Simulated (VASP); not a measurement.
# Hf8HO16 (a cell with a defect) in VASP: notebook

The runs below take Hf8HO16 (a cell with a defect) through single point, with PBE.

Everything below comes from runs of VASP 6.6.1. Logs are shortened: lines on timing, memory, paths and dates and some standing lists are left out, and cuts for length are marked.

## (1) The cell of the first run

The cell holds a defect, 25 atoms: a = 7.328 Å, b = 7.328 Å, c = 7.328 Å, α = 121.07°, β = 121.07°, γ = 88.16°.

## (2) Single point, PBE

File INCAR:

```
ALGO = Normal ; EDIFF = 1E-6
ENCUT = 520 ; GGA = PE
GGA_COMPAT = F ; ISIF = 2
ISMEAR = -1 ; LASPH = T
LCHARG = F ; LREAL = F
LWAVE = F ; NBANDS = 106
NELECT = 176.0 ; NELM = 120
PREC = Accurate ; SIGMA = 0.01
```

File KPOINTS:

```
k-points
0
Gamma
  1 1 1
```

File POSCAR:

```
Hf8HO16
1.0
   -3.6047748000      3.6047748000      5.2647067900
    3.6047748000     -3.6047748000      5.2647067900
    3.6047748000      3.6047748000     -5.2647067900
Hf O H
8 16 1
Direct
    0.0095705112     -0.0000668168      0.5370820565
    0.0286483811      0.5488656137      0.0384894923
    0.5331470980      0.0616956782      0.0566548175
    0.5215176245      0.4817586638      0.5370265112
    0.0409536215      0.0326726074      0.0380301996
   -0.0049512697      0.5181687272      0.5422011985
    0.4948229524      0.0231084229      0.5351679013
    0.5459389704      0.5312636134      0.0400538582
   -0.0378260280      0.3018137429      0.6386173372
    0.1177043224      0.9108866581      0.2842932444
    0.6153322364      0.4135206844      0.2834217194
    0.4568055016      0.7934889800      0.6328657868
    0.3799496951      0.1686799258      0.7826112861
    0.3432091348      0.6794587290      0.1399609841
    0.8423479907      0.1750850447      0.1423745966
    0.8719462160      0.6719422353      0.7811435644
    0.1771690288      0.3456650525      0.1408350380
    0.1761093863      0.8749517031      0.7782364000
    0.6694663276      0.3756839748      0.7810893701
    0.6764930369      0.8502411637      0.1479786456
    0.4097987216      0.1202774047      0.2843653087
    0.3004087854      0.4730444459      0.6381619453
    0.7969175031     -0.0328346532      0.6465725165
    0.9099317198      0.6153502434      0.2809219273
    0.3071549317     -0.2427258479     -0.4059450906
```

Potentials or basis: VASP PAW PBE potentials, release 64 (Hf_pv, O, H).

Started as:

```console
cat potpaw_PBE.64/Hf_pv/POTCAR potpaw_PBE.64/O/POTCAR potpaw_PBE.64/H/POTCAR > POTCAR
mpirun -np 1 vasp_gam > vasp.out
```

OUTCAR:

```text
EDIFF = 1E-6
   ENCUT = 520
   GGA = PE
   ISIF = 2
   ISMEAR = -1
   LASPH = T
   LREAL = F
   NELECT = 176.0
   NELM = 120
   PREC = Accurate

 ion  position               nearest neighbor table
   1  0.010  1.000  0.537-   9 2.02  23 2.15  10 2.17  18 2.20  13 2.24  20 2.25  24 2.29   8 3.42
                             5 3.44   2 3.51   6 3.56   3 3.56   7 3.57   3 3.69   2 3.74   7 3.76
   2  0.029  0.549  0.038-  17 2.04  14 2.10  10 2.16  19 2.17  24 2.20  16 2.27   9 2.28   6 3.40
                             4 3.42   7 3.45   1 3.51   8 3.55   5 3.55   1 3.74   5 3.78   8 3.78
   3  0.533  0.062  0.057-  20 2.05  15 2.08  11 2.10  21 2.14  18 2.17  13 2.27  12 2.41   4 3.31
                             6 3.36   8 3.51   7 3.54   5 3.55   1 3.56   1 3.69   5 3.79   7 3.81
   4  0.522  0.482  0.537-  19 2.09  22 2.12  11 2.12  12 2.13  21 2.15  16 2.16  17 2.32   3 3.31
                             7 3.37   5 3.41   8 3.42   2 3.42   6 3.47   2 3.84
   5  0.041  0.033  0.038-  15 2.00  17 2.10  16 2.18  21 2.20  10 2.23  23 2.24  18 2.35   4 3.41
                             1 3.44   7 3.48   6 3.49   3 3.55   2 3.55   6 3.75   7 3.76   2 3.78
   6  0.995  0.518  0.542-  22 2.04   9 2.10  16 2.16  24 2.17  18 2.19  11 2.26  15 2.31   3 3.36
                             2 3.40   4 3.47   5 3.49   8 3.50   1 3.56   5 3.75   8 3.75   1 3.78
   7  0.495  0.023  0.535-  23 2.04  21 2.10  19 2.14  13 2.16  12 2.21  10 2.24  14 2.30   4 3.37
                             2 3.45   5 3.48   8 3.48   3 3.54   1 3.57   8 3.76   5 3.76   1 3.76
   8  0.546  0.531  0.040-  14 2.03  20 2.11  24 2.18  13 2.18  11 2.19  19 2.28  22 2.32   1 3.42
                             4 3.42   7 3.48   6 3.50   3 3.51   2 3.55   6 3.75   7 3.76   2 3.78
   9  0.962  0.302  0.639-   1 2.02   6 2.10   2 2.28
  10  0.118  0.911  0.284-   2 2.16   1 2.17   5 2.23   7 2.24
  11  0.615  0.414  0.283-   3 2.10   4 2.12   8 2.19   6 2.26
  12  0.457  0.793  0.633-  25 0.99   4 2.13   7 2.21   3 2.41
  13  0.380  0.169  0.783-   7 2.16   8 2.18   1 2.24   3 2.27
  14  0.343  0.679  0.140-   8 2.03   2 2.10   7 2.30
  15  0.842  0.175  0.142-   5 2.00   3 2.08   6 2.31
  16  0.872  0.672  0.781-   4 2.16   6 2.16   5 2.18   2 2.27
  17  0.177  0.346  0.141-   2 2.04   5 2.10   4 2.32
  18  0.176  0.875  0.778-   3 2.17   6 2.19   1 2.20   5 2.35
  19  0.669  0.376  0.781-   4 2.09   7 2.14   2 2.17   8 2.28
  20  0.676  0.850  0.148-   3 2.05   8 2.11   1 2.25
  21  0.410  0.120  0.284-   7 2.10   3 2.14   4 2.15   5 2.20
  22  0.300  0.473  0.638-   6 2.04   4 2.12   8 2.32
  23  0.797  0.967  0.647-   7 2.04   1 2.15   5 2.24
  24  0.910  0.615  0.281-   6 2.17   8 2.18   2 2.20   1 2.29
  25  0.307  0.757  0.594-  12 0.99

  LATTYP: Found a body centered tetragonal cell.
 ALAT       =     7.2095496000
 C/A-ratio  =     1.4604814675

  Lattice vectors:

 A1 = (  -3.6047748000,   3.6047748000,   5.2647067900)
 A2 = (   3.6047748000,  -3.6047748000,   5.2647067900)
 A3 = (   3.6047748000,   3.6047748000,  -5.2647067900)

Analysis of symmetry for initial positions (statically):
=====================================================================
 Subroutine PRICEL returns:
 Original cell was already a primitive cell.

 Routine SETGRP: Setting up the symmetry group for a
 body centered tetragonal supercell.

 Subroutine GETGRP returns: Found  1 space group operations
 (whereof  1 operations were pure point group operations)
 out of a pool of 16 trial point group operations.

The static configuration has the point symmetry C_1 .

Analysis of symmetry for dynamics (positions and initial velocities):
=====================================================================
 Subroutine PRICEL returns:
 Original cell was already a primitive cell.

 Routine SETGRP: Setting up the symmetry group for a
 body centered tetragonal supercell.

 Subroutine GETGRP returns: Found  1 space group operations
 (whereof  1 operations were pure point group operations)
 out of a pool of 16 trial point group operations.

The dynamic configuration has the point symmetry C_1 .

 Subroutine INISYM returns: Found  1 space group operations
 (whereof  1 operations are pure point group operations),
 and found     1 'primitive' translations

----------------------------------------------------------------------------------------

                                     Primitive cell

  volume of cell :     273.6469

  direct lattice vectors                    reciprocal lattice vectors
    -3.604774800  3.604774800  5.264706790     0.000000000  0.138704920  0.094972051
     3.604774800 -3.604774800  5.264706790     0.138704920  0.000000000  0.094972051
     3.604774800  3.604774800 -5.264706790     0.138704920  0.138704920  0.000000000

  length of vectors
     7.328433687  7.328433687  7.328433687     0.168103377  0.168103377  0.196158379

  position of ions in fractional coordinates (direct lattice)
     0.009570511  0.999933183  0.537082056
     0.028648381  0.548865614  0.038489492
     0.533147098  0.061695678  0.056654817
     0.521517624  0.481758664  0.537026511
     0.040953622  0.032672607  0.038030200
     0.995048730  0.518168727  0.542201199
[... 17 lines left out ...]
     0.909931720  0.615350243  0.280921927
     0.307154932  0.757274152  0.594054909

  ion indices of the primitive-cell ions
   primitive index   ion index
                 1           1
                 2           2
                 3           3
                 4           4
                 5           5
                 6           6
[... 17 lines left out ...]
                24          24
                25          25

----------------------------------------------------------------------------------------

 KPOINTS: k-points

Automatic generation of k-mesh.
 Grid dimensions read from file:
 generate k-points for:    1    1    1

 Generating k-lattice:

  Cartesian coordinates                     Fractional coordinates (reciprocal lattice)
     0.000000000  0.138704920  0.094972051     1.000000000 -0.000000000  0.000000000
     0.138704920  0.000000000  0.094972051    -0.000000000  1.000000000  0.000000000
     0.138704920  0.138704920  0.000000000     0.000000000  0.000000000  1.000000000

  Length of vectors
     0.168103377  0.168103377  0.196158379

  Shift w.r.t. Gamma in fractional coordinates (k-lattice)
     0.000000000  0.000000000  0.000000000

 Subroutine IBZKPT returns following result:
 ===========================================

 Found      1 irreducible k-points:

 Following reciprocal coordinates:
            Coordinates               Weight
  0.000000  0.000000  0.000000      1.000000
   k-points           NKPTS =      1   k-points in BZ     NKDIM =      1   number of bands    NBANDS=    106
   number of dos      NEDOS =    301   number of ions     NIONS =     25
   total plane-waves  NPLWV = 175616
   dimension x,y,z NGX =    56 NGY =   56 NGZ =   56
   dimension x,y,z NGXF=   112 NGYF=  112 NGZF=  112
   ions per type =               8  16   1
   NGX,Y,Z   is equivalent  to a cutoff of  12.70, 12.70, 12.70 a.u.
   NGXF,Y,Z  is equivalent  to a cutoff of  25.41, 25.41, 25.41 a.u.
 SYSTEM =  unknown system
   PREC   = accura    normal or accurate (medium, high low for compatibility)
   ISTART =      0    job   : 0-new  1-cont  2-samecut
   ICHARG =      2    charge: 1-file 2-atom 10-const
   ISPIN  =      1    spin polarized calculation?
   LNONCOLLINEAR =      F non collinear calculations
   LSORBIT =      F    spin-orbit coupling
   LASPH  =      T    aspherical Exc in radial PAW
   ENCUT  =  520.0 eV  38.22 Ry    6.18 a.u.  13.63 13.63 13.63*2*pi/ulx,y,z
   NELM   =    120;   NELMIN=  2; NELMDL= -5     # of ELM steps
   EDIFF  = 0.1E-05   stopping-criterion for ELM
   LREAL  =      F    real-space projection
   EDIFFG = 0.1E-04   stopping-criterion for IOM
   NSW    =      0    number of steps for IOM
   IBRION =     -1    ionic relax: 0-MD 1-quasi-New 2-CG
   NFREE  =      0    steps in history (QN), initial steepest desc. (CG)
   ISIF   =      2    stress and relaxation
   ISYM   =      2    0-nonsym 1-usesym 2-fastsym
   POTIM  = 0.5000    time-step for ionic-motion
   TEBEG  =    0.0;   TEEND  =   0.0 temperature during run
   PSTRESS=    0.0 pullay stress
   NELECT =     176.0000    total number of electrons
   NUPDOWN=      -1.0000    fix difference up-down
   EMIN   =  10.00;   EMAX   =-10.00  energy-range for DOS
   EFERMI =   0.00;   METHOD = LEGACY
   ISMEAR =    -1;   SIGMA  =   0.01  broadening in eV -4-tet -1-fermi 0-gaus
   EFERMI_NEDOS =   21; number of points for ismear=-14 and -15
   IALGO  =     38    algorithm
   IMIX   =      4    mixing-type and parameters
     AMIX     =   0.40;   BMIX     =  1.00
     AMIX_MAG =   1.60;   BMIX_MAG =  1.00
  volume/ion in A,a.u.               =      10.95        73.87
  Fermi-wavevector in a.u.,A,eV,Ry     =   1.413130  2.670429 27.169984  1.996937
  Thomas-Fermi vector in A             =   2.534808
   LORBIT       =      0    0 simple, 1 ext, 2 COOP (PROOUT), +10 PAW based schemes
   GGA     = PE    functional components
   LHFCALC =     F    Hartree Fock is set to
   AEXX    =    0.0000 exact exchange contribution
   IVDW    =     0    specifies the selected vdW correction
   LEPSILON=     F    determine dielectric tensor
   LRPA    =     F    only Hartree local field effects (RPA)
 non-spin polarized calculation
  energy-cutoff  :      520.00
  volume of cell :      273.65
 maximum number of plane-waves:      3684
 NGX is ok and might be reduce to    54
   NGX = 27   NGY = 27   NGZ = 27

 number of electron     175.9999999 magnetization

 Free energy of the ion-electron system (eV)
  ---------------------------------------------------
  ext. energy  EPLUGINS =         0.00000000
  ---------------------------------------------------
  free energy    TOTEN  =      -250.71246583 eV

  energy without entropy =     -250.71246583  energy(sigma->0) =     -250.71246583

 E-fermi :   3.7343     XC(G=0): -11.5825

 val. band max:        3.3973260603   @ k =   0.0000   0.0000   0.0000
 cond. band min:       7.9353075125   @ k =   0.0000   0.0000   0.0000
 fundamental gap:      4.5379814522
 Fermi energy:         3.7342570847

 k-point     1 :       0.0000    0.0000    0.0000
  band No.  band energies     occupation
      1     -26.4289      2.00000
      2     -26.3046      2.00000
      3     -26.2654      2.00000
      4     -26.2270      2.00000
      5     -26.2221      2.00000
      6     -26.2003      2.00000
[... 92 lines left out ...]
     99       9.0330      0.00000
    100       9.1480      0.00000
 [bands above 100 left out]

------------------------ aborting loop because EDIFF is reached ----------------------------------------

  FORCE on cell =-STRESS in cart. coord.  units (eV):
  Direction    XX          YY          ZZ          XY          YZ          ZX
  --------------------------------------------------------------------------------------
  -------------------------------------------------------------------------------------
  Total      -11.0940557    -15.1195732    -11.3528113      1.4951354     -1.8040361      1.1337311
  in kB      -64.9546832    -88.5237205    -66.4696735      8.7538811    -10.5624667      6.6378919
  external PRESSURE =     -73.3160257 kB  Pullay stress =       0.0000000 kB

 VOLUME and BASIS-vectors are now :
 -----------------------------------------------------------------------------
  energy-cutoff  :      520.00
  volume of cell :      273.65
      direct lattice vectors                 reciprocal lattice vectors
    -3.604774800  3.604774800  5.264706790     0.000000000  0.138704920  0.094972051
     3.604774800 -3.604774800  5.264706790     0.138704920  0.000000000  0.094972051
     3.604774800  3.604774800 -5.264706790     0.138704920  0.138704920  0.000000000

 POSITION                                       TOTAL-FORCE (eV/Angst)
 -----------------------------------------------------------------------------------
      5.50609     -1.63397      2.48716        -0.015532     -0.022632     -0.038310
      2.01401     -1.73652      2.83781        -0.004117     -0.012115      0.039210
     -1.49525      1.90370      2.83340         0.040359      0.016586      0.045614
      1.79254      2.07918      2.45467        -0.042695      0.028893     -0.040464
      0.10724      0.16694      0.18740         0.019945     -0.012583      0.033240
      0.23547      3.67356      5.11212        -0.001213     -0.012930     -0.044111
[... 17 lines left out ...]
     -0.04924      2.07456      6.55119         0.026878     -0.021578     -0.010671
      3.76401      0.51886      2.47638         0.034051     -0.051786     -0.073686
 -----------------------------------------------------------------------------------
    total drift:                                0.000121     -0.000197      0.000129

  FREE ENERGIE OF THE ION-ELECTRON SYSTEM (eV)
  ---------------------------------------------------
  free  energy   TOTEN  =      -250.7124658344 eV

  energy  without entropy=     -250.7124658344  energy(sigma->0) =     -250.71246583
```

Wall time 2.1 min (1 thread of Intel Xeon (Emerald Rapids), shared host); peak memory 0.42 GiB.

What came out:

```yaml
Free_energy: -250.7125 eV
Largest_force: 0.139 eV/Å
```

Forces in eV/Å, atoms in the order of the input:
```
Hf  -0.016 -0.023 -0.038
Hf  -0.004 -0.012  0.039
Hf   0.040  0.017  0.046
Hf  -0.043  0.029 -0.040
Hf   0.020 -0.013  0.033
Hf  -0.001 -0.013 -0.044
Hf   0.015 -0.021 -0.003
Hf   0.006  0.014  0.036
O   -0.025  0.029  0.043
O   -0.025  0.032 -0.013
O   -0.035  0.039 -0.035
O   -0.061  0.072  0.102
O   -0.017  0.026  0.019
O   -0.030  0.024 -0.046
O   -0.033  0.020 -0.042
O   -0.035  0.020 -0.001
O    0.022 -0.034 -0.047
O    0.011 -0.019  0.004
O    0.012 -0.047  0.018
O    0.032 -0.018 -0.038
O    0.044 -0.004  0.012
O    0.023 -0.024  0.037
O    0.038 -0.021  0.043
O    0.027 -0.022 -0.011
H    0.034 -0.052 -0.074
```

Caveat: the k points lie up to 1.06 Å⁻¹ apart, too coarse for converged energies, forces and pressures; the cell carries a net charge on a neutralising background, which shifts energy and pressure; the cell is charged against a uniform background, so pressure and absolute levels hang on convention; spin-orbit coupling is left out, which moves the levels of the heavy elements.

## (3) Single point, PBE

File INCAR:

```
SYSTEM = Hf8HO16
ALGO = Normal
EDIFF = 1E-6
ENCUT = 520
GGA = PE
GGA_COMPAT = .False.
ISIF = 2
ISMEAR = -1
LASPH = .True.
LCHARG = .False.
LREAL = .False.
LWAVE = .False.
NBANDS = 106
NELECT = 176.0
NELM = 120
PREC = Accurate
SIGMA = 0.01
```

File KPOINTS:

```
k-points
0
Gamma
  1 1 1
  0 0 0
```

File POSCAR:

```
Hf8HO16
1.0
   -3.6047748000      3.6047748000      5.2647067900
    3.6047748000     -3.6047748000      5.2647067900
    3.6047748000      3.6047748000     -5.2647067900
Hf O H
8 16 1
Direct
    0.0150439408     -0.0050990029      0.5462611899
    0.0207737284      0.5604699197      0.0448165067
    0.5328446442      0.0423685420      0.0448062347
    0.5288077072      0.5001356540      0.5644262861
    0.0456163920      0.0173385509      0.0429759386
    0.0024867199      0.5106570632      0.5458831429
    0.4994047002      0.0139365862      0.5477774387
    0.5523915298      0.5291744531      0.0499192356
   -0.0309760343      0.3004848457      0.6487559437
    0.1169051442      0.9105696579      0.2888504957
    0.6073321855      0.4086319940      0.2860058099
    0.4769414710      0.8029286133      0.6559266167
    0.3763797006      0.1706843769      0.7886946659
    0.3431693450      0.6704975892      0.1461232474
    0.8549868587      0.1846533529      0.1545125561
    0.8799600344      0.6693074125      0.7922239576
    0.1814335915      0.3446827636      0.1407807439
    0.1718797078      0.8786615512      0.7920705173
    0.6733825879      0.3751854121      0.7912863515
    0.6818725754      0.8421435727      0.1466972025
    0.4079845945      0.1192256756      0.2904547602
    0.3053632112      0.4725666344      0.6503014926
    0.8021955919     -0.0341043271      0.6480275665
    0.9145336950      0.6143659156      0.2889108626
    0.2926336563      0.3418946840      0.1023877220
```

Potentials or basis: VASP PAW PBE potentials, release 64 (Hf_pv, O, H).

Started as:

```console
cat potpaw_PBE.64/Hf_pv/POTCAR potpaw_PBE.64/O/POTCAR potpaw_PBE.64/H/POTCAR > POTCAR
mpirun -np 1 vasp_gam > vasp.out
```

It took 70 s on 1 thread of Intel Xeon 8481C, shared host; peak memory 0.42 GiB.

It converged, with:

| Property | Result |
| --- | --- |
| Free energy | -250.7125 eV |
| Largest force | 0.135 eV/Å |

Forces on the atoms (eV/Å):
```
Hf  -0.015  0.002 -0.037
Hf   0.025 -0.036  0.049
Hf  -0.019 -0.007  0.028
Hf   0.020  0.053 -0.043
Hf  -0.027  0.022  0.001
Hf  -0.004  0.016 -0.040
Hf   0.014  0.004 -0.037
Hf  -0.005  0.002  0.047
O   -0.036  0.022  0.047
O   -0.042  0.012 -0.015
O   -0.027  0.013 -0.009
O   -0.013  0.027  0.042
O   -0.022  0.023  0.014
O   -0.025  0.023 -0.039
O   -0.021  0.036 -0.040
O   -0.006  0.036 -0.012
O    0.067 -0.057 -0.102
O    0.031 -0.024  0.015
O    0.034 -0.038  0.036
O    0.029 -0.032 -0.042
O    0.024 -0.019 -0.019
O    0.018 -0.029  0.044
O    0.025 -0.034  0.042
O    0.024 -0.037 -0.005
H   -0.048  0.024  0.075
```

Levels at points of the mesh, in eV from the Fermi level:
| k point | band 84 | band 85 | band 86 | band 87 | band 88 | band 89 | band 90 | band 91 | band 92 | band 93 |
| --- | --- | --- | --- | --- | --- | --- | --- | --- | --- | --- |
| (0.00, 0.00, 0.00) | -1.00 | -0.98 | -0.70 | -0.49 | -0.29 | 4.25 | 4.44 | 4.51 | 4.59 | 4.64 |

Caveat: the k points lie up to 1.06 Å⁻¹ apart, too coarse for converged energies, forces and pressures; the cell carries a net charge on a neutralising background, which shifts energy and pressure; the cell is charged against a uniform background, so pressure and absolute levels hang on convention; spin-orbit coupling is left out, which moves the levels of the heavy elements.

(Part 1 of 2 ends here.)
